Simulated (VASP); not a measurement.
Here is a VASP 6.6.1 calculation.

INCAR

```
  PREC = Accurate
  ENCUT = 520
  EDIFF = 1E-6
  ISMEAR = 1
  SIGMA = 0.005
  LREAL = F
  LASPH = T
  NELM = 150
  ALGO = Normal
  ISIF = 2
  LWAVE = F
  LCHARG = F
  MAGMOM = 0 0 7 0 0 0
  LORBIT = 11
  LSORBIT = T
  GGA_COMPAT = F
  LORBMOM = T
  LMAXMIX = 6
  GGA = PE
  NBANDS = 36
```

The input KPOINTS:

```
Automatic mesh
0
Gamma
  7 7 7
```

POSCAR

```
GdO
1.0
    0.0000000000      2.7000000000      2.7000000000
    2.7000000000      0.0000000000      2.7000000000
    2.7000000000      2.7000000000      0.0000000000
Gd O
1 1
Direct
    0.0000000000      0.0000000000      0.0000000000
    0.7500000000      0.7500000000      0.7500000000
```

Potentials or basis: VASP PAW PBE potentials, release 64 (Gd, O).

Command:

```sh
$ cat potpaw_PBE.64/Gd/POTCAR potpaw_PBE.64/O/POTCAR > POTCAR
$ mpirun -np 1 vasp_ncl > vasp.out
```

Predict the pressure.

-0.5 GPa.

Estimate the net moment.

7.50 μB per cell.

Moments on the atoms (μB; x, y, z):
```
Gd   0.00  0.00  6.82
O    0.00  0.00 -0.02
```

Caveat: a cell with one magnetic atom can't hold antiferromagnetic order, which such compounds often take. The state reached can hang on the start; a lower one may exist.

Cost: the PBE single point with spin-orbit coupling behind this (2 atoms in its input) took 17 min of wall time on one MPI rank of Intel Xeon 8259CL. The host was shared with other jobs, which can slow a run.
